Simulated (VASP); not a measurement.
Input of a VASP 6.6.1 run:

INCAR

```
  PREC = Accurate
  ENCUT = 520
  EDIFF = 1E-6
  ISMEAR = 0
  SIGMA = 0.2
  LREAL = False
  LASPH = True
  NELM = 60
  ALGO = Fast
  ISIF = 2
  LWAVE = False
  LCHARG = True
  GGA = PE
  LELF = True
  LVHAR = True
  NBANDS = 30
```

The input KPOINTS:

```
regular mesh
0
Gamma
  4 4 3
```

Contents of POSCAR:

```
Na2Ta2AlSi
1.0
    3.6445963445      0.0000000000      0.0000000000
    0.0000000000      3.6445963445      0.0000000000
    0.0000000000      0.0000000000      8.3338814150
Na Ta Al Si
2 2 1 1
Direct
    0.5000000000      0.0000000000      0.9906598597
    0.0000000000      0.5000000000      0.9906598597
    0.5000000000      0.5000000000      0.6079572601
    0.0000000000      0.0000000000      0.4085525845
    0.5000000000      0.5000000000      0.2869534259
    0.0000000000      0.0000000000      0.7152170601
```

Potentials or basis: VASP PAW PBE potentials, release 64 (Na_pv, Ta_pv, Al, Si).

Run with:

```console
$ cat potpaw_PBE.64/Na_pv/POTCAR potpaw_PBE.64/Ta_pv/POTCAR potpaw_PBE.64/Al/POTCAR potpaw_PBE.64/Si/POTCAR > POTCAR
$ mpirun -np 1 vasp_std > vasp.out
```

(1) Predict the band gap on the k mesh.

(2) Estimate the largest force.

Answers

(1) zero (an odd number of electrons rules out a gap without spin polarisation).

(2) 0.072 eV/Å.

Caveat: the k points lie up to 0.43 Å⁻¹ apart, too coarse for converged energies and pressures of a metal; spin-orbit coupling is left out, which moves the levels of the heavy elements.

Time and hardware: the PBE single point behind this (6 atoms in its input) took 25 s on one MPI rank of Intel Xeon 6975P-C (Granite Rapids). The host was shared with other jobs.
